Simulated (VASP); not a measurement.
# C (P6_3mc) in VASP: further runs, part 2 of 2

VASP 6.6.1. The steps go on from the part before.

### 3 Single point, PBE (biaxial strain in the a-b plane: -1.0 %)

Input file INCAR:

```
SYSTEM = C
  ALGO = Normal
  EDIFF = 1E-6
  ENCUT = 600
  GGA = PE
  GGA_COMPAT = .False.
  ISIF = 2
  ISMEAR = 0
  LASPH = .True.
  LCHARG = .False.
  LREAL = .False.
  LWAVE = .False.
  NBANDS = 36
  NELM = 120
  PREC = Accurate
  SIGMA = 0.1
```

Input file KPOINTS:

```
k-points
0
Gamma
  18 18 2
  0 0 0
```

Input file POSCAR:

```
C
1.0
    2.4419103055      0.0000000000      0.0000000000
   -1.2209551527      2.1147563583      0.0000000000
    0.0000000000      0.0000000000     29.1683738586
C
12
Direct
    0.6666666667      0.3333333333      0.9633046900
    0.6666666667      0.3333333333      0.4633053611
    0.6666666667      0.3333333333      0.7679576237
    0.6666666667      0.3333333333      0.2679576625
    0.0000000000      0.0000000000      0.6157376426
    0.3333333333      0.6666666667      0.2679576237
    0.0000000000      0.0000000000      0.1157376426
    0.6666666667      0.3333333333      0.6157370101
    0.3333333333      0.6666666667      0.7679576625
    0.3333333333      0.6666666667      0.1157370101
    0.3333333333      0.6666666667      0.4633046900
    0.3333333333      0.6666666667      0.9633053611
```

Potentials or basis: VASP PAW PBE potentials, release 64 (C).

On the command line:

```console
> cat potpaw_PBE.64/C/POTCAR > POTCAR
> mpirun -np 1 vasp_std > vasp.out
```

OUTCAR:

```text
SYSTEM = C
   EDIFF = 1E-6
   ENCUT = 600
   GGA = PE
   ISIF = 2
   ISMEAR = 0
   LASPH = .True.
   LREAL = .False.
   NELM = 120
   PREC = Accurate

 ion  position               nearest neighbor table
   1  0.667  0.333  0.963-  12 1.41  12 1.41  12 1.41
   2  0.667  0.333  0.463-  11 1.41  11 1.41  11 1.41
   3  0.667  0.333  0.768-   9 1.41   9 1.41   9 1.41
   4  0.667  0.333  0.268-   6 1.41   6 1.41   6 1.41
   5  0.000  0.000  0.616-   8 1.41   8 1.41   8 1.41
   6  0.333  0.667  0.268-   4 1.41   4 1.41   4 1.41
   7  0.000  0.000  0.116-  10 1.41  10 1.41  10 1.41
   8  0.667  0.333  0.616-   5 1.41   5 1.41   5 1.41
   9  0.333  0.667  0.768-   3 1.41   3 1.41   3 1.41
  10  0.333  0.667  0.116-   7 1.41   7 1.41   7 1.41
  11  0.333  0.667  0.463-   2 1.41   2 1.41   2 1.41
  12  0.333  0.667  0.963-   1 1.41   1 1.41   1 1.41

  LATTYP: Found a hexagonal cell.
 ALAT       =     2.4419103055
 C/A-ratio  =    11.9448997749

[... 213 lines left out ...]
      2     -17.6874      2.00000
      3     -17.6801      2.00000
      4     -17.6795      2.00000
      5     -17.6714      2.00000
      6     -17.6711      2.00000
[... 925 lines left out ...]
     35      11.0271      0.00000
     36      11.0344      0.00000

 [... further k-points ...]

------------------------ aborting loop because EDIFF is reached ----------------------------------------

  FORCE on cell =-STRESS in cart. coord.  units (eV):
  Direction    XX          YY          ZZ          XY          YZ          ZX
  --------------------------------------------------------------------------------------
  -------------------------------------------------------------------------------------
  Total        8.5365998      8.5365998     -0.2620997      0.0000000      0.0000000      0.0000000
  in kB       90.8015450     90.8015450     -2.7878849      0.0000000      0.0000000      0.0000000
  external PRESSURE =      59.6050683 kB  Pullay stress =       0.0000000 kB

 VOLUME and BASIS-vectors are now :
 -----------------------------------------------------------------------------
  energy-cutoff  :      600.00
  volume of cell :      150.63
      direct lattice vectors                 reciprocal lattice vectors
     2.441910305  0.000000000  0.000000000     0.409515451  0.236433856  0.000000000
    -1.220955153  2.114756358  0.000000000     0.000000000  0.472867712  0.000000000
     0.000000000  0.000000000 29.168373859     0.000000000  0.000000000  0.034283708

 POSITION                                       TOTAL-FORCE (eV/Angst)
 -----------------------------------------------------------------------------------
      1.22096      0.70492     28.09803        -0.000000      0.000000     -0.000049
      1.22096      0.70492     13.51386         0.000000     -0.000000      0.000213
      1.22096      0.70492     22.40008        -0.000000     -0.000000     -0.000503
      1.22096      0.70492      7.81589        -0.000000     -0.000000      0.000397
      0.00000      0.00000     17.96007         0.000000     -0.000000     -0.000342
     -0.00000      1.40984      7.81589         0.000000     -0.000000     -0.000503
      0.00000      0.00000      3.37588        -0.000000     -0.000000     -0.000342
      1.22096      0.70492     17.96005         0.000000     -0.000000      0.000284
     -0.00000      1.40984     22.40008         0.000000      0.000000      0.000397
     -0.00000      1.40984      3.37586        -0.000000      0.000000      0.000284
     -0.00000      1.40984     13.51384         0.000000     -0.000000     -0.000049
     -0.00000      1.40984     28.09805        -0.000000     -0.000000      0.000213
 -----------------------------------------------------------------------------------
    total drift:                               -0.000000     -0.000000      0.000008

  FREE ENERGIE OF THE ION-ELECTRON SYSTEM (eV)
  ---------------------------------------------------
  free  energy   TOTEN  =      -110.6445977719 eV

  energy  without entropy=     -110.6409107415  energy(sigma->0) =     -110.64275426
```

OSZICAR:

```text
N       E                     dE             d eps       ncg     rms          rms(c)
DAV:   1     0.262837448905E+03    0.26284E+03   -0.24784E+04  5360   0.133E+03
DAV:   2    -0.950551133304E+02   -0.35789E+03   -0.33818E+03  7192   0.282E+02
DAV:   3    -0.118451185404E+03   -0.23396E+02   -0.23192E+02  6620   0.708E+01
DAV:   4    -0.118900164645E+03   -0.44898E+00   -0.44813E+00  6868   0.112E+01
DAV:   5    -0.118914286004E+03   -0.14121E-01   -0.14111E-01  7080   0.188E+00    0.160E+01
DAV:   6    -0.112820457211E+03    0.60938E+01   -0.56489E+00  6376   0.965E+00    0.937E+00
DAV:   7    -0.110608570850E+03    0.22119E+01   -0.75012E+00  6336   0.110E+01    0.250E+00
DAV:   8    -0.110642359004E+03   -0.33788E-01   -0.24958E-01  6232   0.206E+00    0.233E-01
DAV:   9    -0.110642722000E+03   -0.36300E-03   -0.84430E-03  6756   0.414E-01    0.143E-01
DAV:  10    -0.110644833675E+03   -0.21117E-02   -0.38947E-03  6196   0.267E-01    0.908E-02
DAV:  11    -0.110644714137E+03    0.11954E-03   -0.43167E-04  6592   0.871E-02    0.229E-02
DAV:  12    -0.110644610130E+03    0.10401E-03   -0.54043E-05  6516   0.398E-02    0.508E-03
DAV:  13    -0.110644597614E+03    0.12516E-04   -0.65803E-06  6312   0.127E-02    0.356E-03
DAV:  14    -0.110644597772E+03   -0.15747E-06   -0.82633E-07  4948   0.700E-03
   1 F= -.11064460E+03 E0= -.11064275E+03  d E =-.368703E-02
```

stdout:

```text
POSCAR found type information on POSCAR C
 POSCAR found :  1 types and      12 ions
 scaLAPACK will be used
 LDA part: xc-table for (Slater+PW92), standard interpolation
 POSCAR, INCAR and KPOINTS ok, starting setup
 FFT: planning ... GRIDC
 FFT: planning ... GRID_SOFT
 FFT: planning ... GRID
 WAVECAR not read
 entering main loop
```

It took 21 min on 1 thread of Intel Xeon 8259CL, shared host; peak memory 0.47 GiB.

Results:

```yaml
Free_energy: -110.6446 eV
Pressure: 6.0 GPa
Band_gap_on_the_k_mesh: zero (filled and empty bands touch)
```

Stress tensor (GPa, compression positive):
```
 9.08  0.00  0.00
 0.00  9.08  0.00
 0.00  0.00 -0.28
```

Caveat: the cell differs from its parent crystal (biaxial strain in the a-b plane: -1.0 %); the stress differs along the axes, from -0 to 9 GPa; this functional lacks dispersion, which binds layers or chains, so the pressure and a relaxed spacing across them are unreliable.

### 4 Single point, PBE (biaxial strain in the a-b plane: +2.0 %)

Input file INCAR:

```
PREC = Accurate
ENCUT = 600
EDIFF = 1E-6
ISMEAR = 0
SIGMA = 0.1
LREAL = False
LASPH = True
NELM = 120
ALGO = Normal
ISIF = 2
LWAVE = False
LCHARG = False
GGA = PE
NBANDS = 36
GGA_COMPAT = False
```

Input file KPOINTS:

```
Automatic mesh
0
Gamma
  18 18 2
```

Changes to POSCAR since step 3:

```diff
@@ -2,5 +2,5 @@
 1.0
-    2.4419103055      0.0000000000      0.0000000000
-   -1.2209551527      2.1147563583      0.0000000000
-    0.0000000000      0.0000000000     29.1683738586
+    2.5159075875      0.0000000000      0.0000000000
+   -1.2579537937      2.1788398843      0.0000000000
+    0.0000000000      0.0000000000     28.6464745251
 C
```

On the command line:

```console
> cat potpaw_PBE.64/C/POTCAR > POTCAR
> mpirun -np 1 vasp_std > vasp.out
```

Wall time 19 min (1 thread of Intel Xeon 8259CL, shared host); peak memory 0.47 GiB.

It converged, with:

| Quantity | Value |
| --- | --- |
| Free energy | -110.4462 eV |
| Pressure | -10.5 GPa |
| Band gap on the k mesh | zero (filled and empty bands touch) |

Stress tensor (GPa, compression positive):
```
-15.70   0.00   0.00
  0.00 -15.70   0.00
  0.00   0.00  -0.23
```

Levels at points of the mesh, in eV from the Fermi level:
```csv
k point,band 21,band 22,band 23,band 24,band 25,band 26,band 27,band 28
"(0.00, 0.00, 0.00)",-3.06,-3.06,-3.06,-3.06,3.04,3.31,3.67,4.43
"(0.50, 0.00, 0.00)",-2.25,-2.24,-2.20,-2.20,1.58,1.59,1.63,1.66
"(0.00, 0.00, 0.50)",-3.06,-3.06,-3.06,-3.06,3.14,3.14,4.01,4.01
"(0.50, 0.00, 0.50)",-2.24,-2.24,-2.20,-2.20,1.59,1.59,1.65,1.65
```

Caveat: the cell differs from its parent crystal (biaxial strain in the a-b plane: +2.0 %); the stress differs along the axes, from -16 to -0 GPa; this functional lacks dispersion, which binds layers or chains, so the pressure and a relaxed spacing across them are unreliable.

### 5 Single point, PBE

Input file INCAR:

```
SYSTEM = C
ALGO = Fast
EDIFF = 1E-7
ENCUT = 520
GGA = PE
ISIF = 2
ISMEAR = -1
LASPH = .TRUE.
LCHARG = .TRUE.
LELF = .TRUE.
LREAL = .FALSE.
LVHAR = .TRUE.
LWAVE = .FALSE.
NBANDS = 36
NELM = 100
PREC = Accurate
SIGMA = 0.15
```

Input file KPOINTS:

```
k-points
0
G
  18 18 2
  0 0 0
```

Input file POSCAR:

```
C
1.0
    2.4665338276      0.0000000000      0.0000000000
   -1.2332669138      2.1360809540      0.0000000000
    0.0000000000      0.0000000000     26.7908382331
C
12
Direct
    0.6666666667      0.3333333333      0.9509008180
    0.6666666667      0.3333333333      0.4509014876
    0.6666666667      0.3333333333      0.7805897692
    0.6666666667      0.3333333333      0.2805903053
    0.0000000000      0.0000000000      0.6155088692
    0.3333333333      0.6666666667      0.2805897692
    0.0000000000      0.0000000000      0.1155088692
    0.6666666667      0.3333333333      0.6155087407
    0.3333333333      0.6666666667      0.7805903053
    0.3333333333      0.6666666667      0.1155087407
    0.3333333333      0.6666666667      0.4509008180
    0.3333333333      0.6666666667      0.9509014876
```

On the command line:

```console
> cat potpaw_PBE.64/C/POTCAR > POTCAR
> mpirun -np 1 vasp_std > vasp.out
```

Run time: 16 min. Hardware: 1 thread of Oxide Virtual Turin-like, shared host; peak memory 0.36 GiB.

It converged, with:

| Quantity | Value |
| --- | --- |
| Free energy | -110.7243 eV |
| Pressure | 0.3 GPa |
| Band gap on the k mesh | zero (filled and empty bands touch) |

Stress tensor (GPa, compression positive):
```
 0.53  0.00  0.00
 0.00  0.53  0.00
 0.00  0.00 -0.08
```

Levels at points of the mesh, in eV from the Fermi level:
```csv
k point,band 22,band 23,band 24,band 25,band 26,band 27
"(0.00, 0.00, 0.00)",-3.04,-3.04,-3.04,2.97,3.45,3.51
"(0.50, 0.00, 0.00)",-2.34,-2.32,-2.29,1.58,1.60,1.65
"(0.00, 0.00, 0.50)",-3.04,-3.04,-3.04,3.10,3.10,4.07
"(0.50, 0.00, 0.50)",-2.36,-2.30,-2.30,1.59,1.59,1.68
```

Caveat: this functional lacks dispersion, which binds layers or chains, so the pressure and a relaxed spacing across them are unreliable.

### 6 The runs side by side

```tsv
cell	cutoff (eV)	smearing	gap on the mesh (eV)	pressure (GPa)
a = 2.467, b = 2.467, c = 26.791 Å, angles 90.0, 90.0, 120.0°, 12 atoms, atomic positions A	520	fermi-dirac 0.15 eV	none	0.3
a = 2.442, b = 2.442, c = 29.168 Å, angles 90.0, 90.0, 120.0°, 12 atoms, atomic positions B	600	gaussian 0.1 eV	none	6.0
a = 2.516, b = 2.516, c = 28.646 Å, angles 90.0, 90.0, 120.0°, 12 atoms, atomic positions B	600	gaussian 0.1 eV	none	-10.5
```

Alike in all rows: task single point; level PBE; potentials or basis VASP PAW PBE potentials, release 64 (C); no spin polarisation; k mesh 18 × 18 × 2.

Caveats: this functional lacks dispersion, which binds layers or chains, so the pressure and a relaxed spacing across them are unreliable; the stress differs along the axes, from -0 to 9 GPa (at least some runs); the stress differs along the axes, from -16 to -0 GPa (at least some runs).

Total energies depend on the potentials used, so only differences within one code and one set of settings carry meaning.
